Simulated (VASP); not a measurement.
# SrO in VASP: single point with PBE

Aim: the single point of SrO with PBE.

Everything below comes from runs of VASP 6.6.1. Logs are shortened: lines on timing, memory, paths and dates and some standing lists are left out, and cuts for length are marked.

## Step 1: The cell of the first run

The cell holds a slab with vacuum, 28 atoms: a = 14.693 Å, b = 3.673 Å, c = 19.792 Å, α = 90.00°, β = 90.00°, γ = 90.00°.

## Step 2: Single point, PBE

Input file INCAR:

```
SYSTEM = SrO
PREC     = Accurate       ! precision mode
ENCUT    = 520            ! plane-wave cutoff, eV
EDIFF    = 1E-6           ! SCF threshold, eV
ISMEAR   = 0              ! smearing method
SIGMA    = 0.05           ! smearing width, eV
LREAL    = Auto         
LASPH    = .TRUE.         ! aspherical terms in the spheres
NELM     = 80             ! most SCF steps
ALGO     = Normal         ! electronic algorithm
ISIF     = 2              ! what is computed and relaxed
LWAVE    = .FALSE.        ! write WAVECAR
LCHARG   = .TRUE.         ! write CHGCAR
LDIPOL   = .TRUE.       
IDIPOL   = 3            
DIPOL    = 0.5 0.5 0.242
GGA      = PE             ! functional
LVHAR    = .TRUE.       
LVACPOTAV= .TRUE.       
NBANDS   = 132            ! bands
KPAR     = 4
```

Input file KPOINTS:

```
Automatic mesh
0
G
  2 6 1
  0 0 0
```

Input file POSCAR:

```
SrO
1.0
   14.6929607814      0.0000000000      0.0000000000
    0.0000000000      3.6732401954      0.0000000000
    0.0000000000      0.0000000000     19.7921191532
O Sr
14 14
Direct
    0.0000000000      0.0000000000      0.0757877410
    0.1216492089      0.5000000000      0.2054241090
    0.2500000000      0.0000000000      0.0757877410
    0.3736869206      0.5000000000      0.2009445693
    0.5000000000      0.0000000000      0.0757877410
    0.6273574593      0.5000000000      0.2033002847
    0.7500000000      0.0000000000      0.0757877410
    0.8766903999      0.5000000000      0.2039065117
   -0.0094709261      0.0000000000      0.3462927586
    0.2440775595      0.0000000000      0.3366094661
    0.5092177294      0.0000000000      0.3283100768
    0.7527154327      0.0000000000      0.3306723139
    0.1024236259      0.5000000000      0.4672874273
    0.3428587419      0.5000000000      0.4603887913
    0.0024710636      0.0000000000      0.2030637242
    0.1250000000      0.5000000000      0.0757877410
    0.2549189687      0.0000000000      0.2066325353
    0.3750000000      0.5000000000      0.0757877410
    0.4970201463      0.0000000000      0.2045707125
    0.6250000000      0.5000000000      0.0757877410
    0.7459278071      0.0000000000      0.2020022231
    0.8750000000      0.5000000000      0.0757877410
    0.1331228003      0.5000000000      0.3362496798
    0.3859133509      0.5000000000      0.3487940898
    0.6234318014      0.5000000000      0.3338268691
    0.8675857803      0.5000000000      0.3268086171
    0.0103336996      0.0000000000      0.4632975387
    0.2557872369      0.0000000000      0.4734080301
```

Potentials or basis: VASP PAW PBE potentials, release 64 (O, Sr_sv).

On the command line:

```sh
cat potpaw_PBE.64/O/POTCAR potpaw_PBE.64/Sr_sv/POTCAR > POTCAR
mpirun -np 4 vasp_std > vasp.out
```

OUTCAR:

```text
SYSTEM = SrO
   PREC = Accurate
   ENCUT = 520
   EDIFF = 1E-6
   ISMEAR = 0
   LREAL = Auto
   LASPH = .TRUE.
   NELM = 80
   ISIF = 2
   GGA = PE

 ion  position               nearest neighbor table
   1  0.000  0.000  0.076-  15 2.52  16 2.60  22 2.60  16 2.60  22 2.60
   2  0.122  0.500  0.205-  15 2.54  15 2.54  16 2.57  23 2.59  17 2.68  17 2.68
   3  0.250  0.000  0.076-  17 2.59  16 2.60  18 2.60  16 2.60  18 2.60
   4  0.374  0.500  0.201-  18 2.48  17 2.54  17 2.54  19 2.58  19 2.58  24 2.93
   5  0.500  0.000  0.076-  19 2.55  18 2.60  20 2.60  18 2.60  20 2.60
   6  0.627  0.500  0.203-  20 2.52  21 2.53  21 2.53  25 2.58  19 2.65  19 2.65
   7  0.750  0.000  0.076-  21 2.50  20 2.60  22 2.60  20 2.60  22 2.60
   8  0.877  0.500  0.204-  26 2.44  22 2.54  15 2.61  15 2.61  21 2.66  21 2.66
   9  0.991  0.000  0.346-  27 2.33  26 2.60  26 2.60  23 2.79  23 2.79  15 2.84
  10  0.244  0.000  0.337-  23 2.46  23 2.46  17 2.58  28 2.71  24 2.79  24 2.79
  11  0.509  0.000  0.328-  19 2.46  25 2.49  25 2.49  24 2.61  24 2.61
  12  0.753  0.000  0.331-  26 2.50  26 2.50  21 2.55  25 2.64  25 2.64
  13  0.102  0.500  0.467-  27 2.28  27 2.28  23 2.63  28 2.91  28 2.91
  14  0.343  0.500  0.460-  28 2.25  28 2.25  24 2.30
  15  0.002  0.000  0.203-   1 2.52   2 2.54   2 2.54   8 2.61   8 2.61   9 2.84  16 3.60  16 3.60
                            22 3.64  22 3.64  26 3.65  26 3.65  17 3.71  23 3.74  23 3.74  21 3.77
  16  0.125  0.500  0.076-   2 2.57   1 2.60   3 2.60   1 2.60   3 2.60  15 3.60  15 3.60  22 3.67
                            18 3.67  17 3.70  17 3.70
  17  0.255  0.000  0.207-   4 2.54   4 2.54  10 2.58   3 2.59   2 2.68   2 2.68  19 3.56  23 3.63
                            23 3.63  18 3.63  18 3.63  16 3.70  16 3.70  15 3.71  24 3.87  24 3.87
  18  0.375  0.500  0.076-   4 2.48   3 2.60   5 2.60   3 2.60   5 2.60  19 3.62  19 3.62  17 3.63
                            17 3.63  16 3.67  20 3.67
  19  0.497  0.000  0.205-  11 2.46   5 2.55   4 2.58   4 2.58   6 2.65   6 2.65  17 3.56  18 3.62
                            18 3.62  25 3.66  25 3.66  21 3.66  20 3.66  20 3.66  24 3.77  24 3.77
  20  0.625  0.500  0.076-   6 2.52   5 2.60   7 2.60   5 2.60   7 2.60  21 3.57  21 3.57  19 3.66
                            19 3.66  18 3.67  22 3.67  25 5.11
  21  0.746  0.000  0.202-   7 2.50   6 2.53   6 2.53  12 2.55   8 2.66   8 2.66  26 3.56  26 3.56
                            20 3.57  20 3.57  22 3.63  22 3.63  19 3.66  25 3.66  25 3.66  15 3.77
  22  0.875  0.500  0.076-   8 2.54   7 2.60   1 2.60   1 2.60   7 2.60  21 3.63  21 3.63  15 3.64
                            15 3.64  20 3.67  16 3.67  26 4.97
  23  0.133  0.500  0.336-  10 2.46  10 2.46   2 2.59  13 2.63   9 2.79   9 2.79  27 3.60  27 3.60
                            17 3.63  17 3.63  24 3.72  28 3.74  28 3.74  15 3.74  15 3.74  26 3.91
  24  0.386  0.500  0.349-  14 2.30  11 2.61  11 2.61  10 2.79  10 2.79   4 2.93  25 3.50  28 3.62
                            28 3.62  23 3.72  19 3.77  19 3.77  17 3.87  17 3.87  25 5.08  25 5.08
  25  0.623  0.500  0.334-  11 2.49  11 2.49   6 2.58  12 2.64  12 2.64  24 3.50  26 3.59  19 3.66
                            19 3.66  21 3.66  21 3.66  24 5.08  24 5.08  20 5.11
  26  0.868  0.500  0.327-   8 2.44  12 2.50  12 2.50   9 2.60   9 2.60  21 3.56  21 3.56  25 3.59
                            15 3.65  15 3.65  27 3.88  27 3.88  23 3.91  22 4.97
  27  0.010  0.000  0.463-  13 2.28  13 2.28   9 2.33  23 3.60  23 3.60  28 3.61  26 3.88  26 3.88

[... 201 lines left out ...]
   LHFCALC =     F    Hartree Fock is set to
   AEXX    =    0.0000 exact exchange contribution
   IVDW    =     0    specifies the selected vdW correction
   LEPSILON=     F    determine dielectric tensor
   LRPA    =     F    only Hartree local field effects (RPA)
 non-spin polarized calculation
 Gauss-broadening in eV      SIGMA  =   0.05
  energy-cutoff  :      520.00
  volume of cell :     1068.20
 maximum number of plane-waves:     28862
 NGX is ok and might be reduce to   112

 number of electron     224.0000000 magnetization

 dipolmoment           0.000000      0.000000     -0.155458 electrons x Angstroem

 Free energy of the ion-electron system (eV)
  ---------------------------------------------------
  ext. energy  EPLUGINS =         0.00000000
  ---------------------------------------------------
  free energy    TOTEN  =      -163.17553143 eV

  energy without entropy =     -163.17547630  energy(sigma->0) =     -163.17550386

 E-fermi :  -0.3002     XC(G=0):  -5.2630

 val. band max:       -0.4134294806   @ k =   0.5000   0.5000   0.0000
 cond. band min:      -0.1903180445   @ k =   0.0000   0.0000   0.0000
 fundamental gap:      0.2231114361
 Fermi energy:        -0.3001590928

 k-point     1 :       0.0000    0.0000    0.0000
  band No.  band energies     occupation
      1     -35.1782      2.00000
      2     -34.2220      2.00000
      3     -34.2137      2.00000
      4     -34.1095      2.00000
      5     -34.0727      2.00000
      6     -34.0174      2.00000
[... 1005 lines left out ...]
    123       3.8693      0.00000
    124       3.9852      0.00000
 [bands above 124 left out]

------------------------ aborting loop because EDIFF is reached ----------------------------------------

  FORCE on cell =-STRESS in cart. coord.  units (eV):
  Direction    XX          YY          ZZ          XY          YZ          ZX
  --------------------------------------------------------------------------------------
  -------------------------------------------------------------------------------------
  Total       -4.3356566     -1.7881104      1.3549298      0.0000000      0.0000000     -0.1083190
  in kB       -6.5030113     -2.6819703      2.0322467      0.0000000      0.0000000     -0.1624667
  external PRESSURE =      -2.3842450 kB  Pullay stress =       0.0000000 kB

 VOLUME and BASIS-vectors are now :
 -----------------------------------------------------------------------------
  energy-cutoff  :      520.00
  volume of cell :     1068.20
      direct lattice vectors                 reciprocal lattice vectors
    14.692960781  0.000000000  0.000000000     0.068059802  0.000000000  0.000000000
     0.000000000  3.673240195  0.000000000     0.000000000  0.272239208  0.000000000
     0.000000000  0.000000000 19.792119153     0.000000000  0.000000000  0.050525161

 POSITION                                       TOTAL-FORCE (eV/Angst)
 -----------------------------------------------------------------------------------
      0.00000      0.00000      1.50000        -0.067504      0.000000      0.394163
      1.78739      1.83662      4.06578         0.018586      0.000000      0.000558
      3.67324      0.00000      1.50000        -0.192992      0.000000      0.332858
      5.49057      1.83662      3.97712         0.006115      0.000000      0.028092
      7.34648      0.00000      1.50000         0.144850      0.000000      0.195875
      9.21774      1.83662      4.02374        -0.008892      0.000000      0.017265
[... 20 lines left out ...]
      0.15183      0.00000      9.16964        -0.111296      0.000000      0.085119
      3.75827      0.00000      9.36975        -0.096066      0.000000      0.050680
 -----------------------------------------------------------------------------------
    total drift:                                0.000640      0.000000     -0.001108

  FREE ENERGIE OF THE ION-ELECTRON SYSTEM (eV)
  ---------------------------------------------------
  free  energy   TOTEN  =      -163.1755314254 eV

  energy  without entropy=     -163.1754762991  energy(sigma->0) =     -163.17550386

 vacuum level on the upper side and lower side of the slab         2.162         2.687
```

OSZICAR:

```text
N       E                     dE             d eps       ncg     rms          rms(c)
DAV:   1     0.214767644572E+04    0.21477E+04   -0.10679E+05  2256   0.147E+03
DAV:   2     0.764546509023E+02   -0.20712E+04   -0.20149E+04  2748   0.388E+02
DAV:   3    -0.190463434836E+03   -0.26692E+03   -0.26533E+03  2704   0.122E+02
[... 23 lines left out ...]
DAV:  27    -0.163175517180E+03   -0.22374E-04   -0.20309E-06  1744   0.432E-03    0.138E-03
DAV:  28    -0.163175526015E+03   -0.88349E-05   -0.89060E-07  1568   0.303E-03    0.186E-03
DAV:  29    -0.163175529771E+03   -0.37564E-05   -0.44315E-07  1528   0.223E-03    0.103E-03
DAV:  30    -0.163175531217E+03   -0.14461E-05   -0.27936E-07  1448   0.133E-03    0.618E-04
DAV:  31    -0.163175531425E+03   -0.20802E-06   -0.11553E-07  1472   0.759E-04
   1 F= -.16317553E+03 E0= -.16317550E+03  d E =-.551262E-04
```

Wall time 13 min (4 MPI ranks of Intel Xeon Platinum 8488C (Sapphire Rapids), shared host); peak memory 1.3 GiB.

What came out:

```yaml
Free_energy: -163.1755 eV
Largest_force: 0.475 eV/Å
Band_gap_on_the_k_mesh: 0.22 eV (least direct gap 0.65 eV)
```

Forces on the atoms (eV/Å):
```
O   -0.068  0.000  0.394
O    0.019  0.000  0.001
O   -0.193  0.000  0.333
O    0.006  0.000  0.028
O    0.145  0.000  0.196
O   -0.009  0.000  0.017
O    0.128  0.000  0.207
O   -0.005  0.000  0.001
O    0.006  0.000 -0.067
O    0.042  0.000  0.009
O   -0.023  0.000  0.035
O   -0.018  0.000  0.034
O    0.088  0.000  0.016
O    0.086  0.000  0.051
Sr   0.001  0.000  0.020
Sr   0.299  0.000 -0.247
Sr  -0.025  0.000  0.000
Sr  -0.011  0.000 -0.414
Sr   0.005  0.000 -0.019
Sr  -0.270  0.000 -0.391
Sr   0.011  0.000  0.001
Sr  -0.026  0.000 -0.343
Sr  -0.029  0.000 -0.004
Sr   0.007  0.000 -0.054
Sr   0.027  0.000  0.027
Sr   0.015  0.000  0.031
Sr  -0.111  0.000  0.085
Sr  -0.096  0.000  0.051
```

Levels at points of the mesh, in eV from the valence-band top:
```tsv
k point	band 109	band 110	band 111	band 112	band 113	band 114	band 115	band 116
(0.00, 0.00, 0.00)	-0.65	-0.63	-0.44	-0.43	0.22	1.68	1.96	2.39
(0.50, 0.00, 0.00)	-0.85	-0.71	-0.44	-0.43	0.23	1.67	2.09	2.21
(0.00, 0.50, 0.00)	-0.75	-0.60	-0.44	0.00	1.81	2.72	2.88	2.88
(0.50, 0.50, 0.00)	-0.76	-0.60	-0.44	0.00	1.81	2.72	2.93	2.96
```

Caveat: semilocal functionals underestimate gaps, and a narrow one can read as zero.
